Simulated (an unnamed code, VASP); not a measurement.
**C: VASP beside the unnamed code**

```xyz
10
Lattice="1.2534 0.7236 10.3162 -1.2534 0.7236 10.3162 0.0000 -1.4473 10.3162" Properties=species:S:1:pos:R:3 pbc="T T T"
C     0.0000    0.0000    0.7682
C     0.0000    0.0000   30.1804
C     0.0000    0.0000    3.3637
C     0.0000    0.0000   27.5849
C     0.0000    0.0000    4.9012
C     0.0000    0.0000   26.0475
C     0.0000    0.0000   11.6015
C     0.0000    0.0000   19.3471
C     0.0000    0.0000   13.1630
C     0.0000    0.0000   17.7856
```

Alike in both runs: task single point; functional PBEsol; k mesh 12 × 12 × 12; occupations gaussian, width 0.02 eV; no spin polarisation.

```csv
,VASP,unnamed code
version,VASP 6.6.1,unnamed code
potentials or method,"VASP PAW PBE potentials, release 64 (C)","scalar-relativistic, plane waves, PAW"
plane-wave cutoff (eV),520,600
valence electrons in the cell,40,40
```

The unnamed code gave:

* gap on the k mesh at the Fermi level (eV): 4.39
* pressure (GPa): 0.0

Task: Which values does VASP return?

Result: gap on the k mesh at the Fermi level (eV): 4.38; pressure (GPa): 1.1.

VASP's potentials were made for PBE, not for PBEsol, and the unnamed code warns of the same on its side. With one functional, cell and mesh, what is left measures potentials, basis and numerics.

Run times:

- unnamed code: 18 s of wall time on 2 threads of an Arm Neoverse V1, started by `dft run input.yaml --threads 2 --pin off --max-ram 4096MiB --backend cpu --events-out ev --progress --plain --runs-dir out`.

Each time is that of a single run on a host shared with other jobs, which can slow it. A run may also have computed things that aren't shown. The unnamed code was a development build. These times show the scale of the cost.
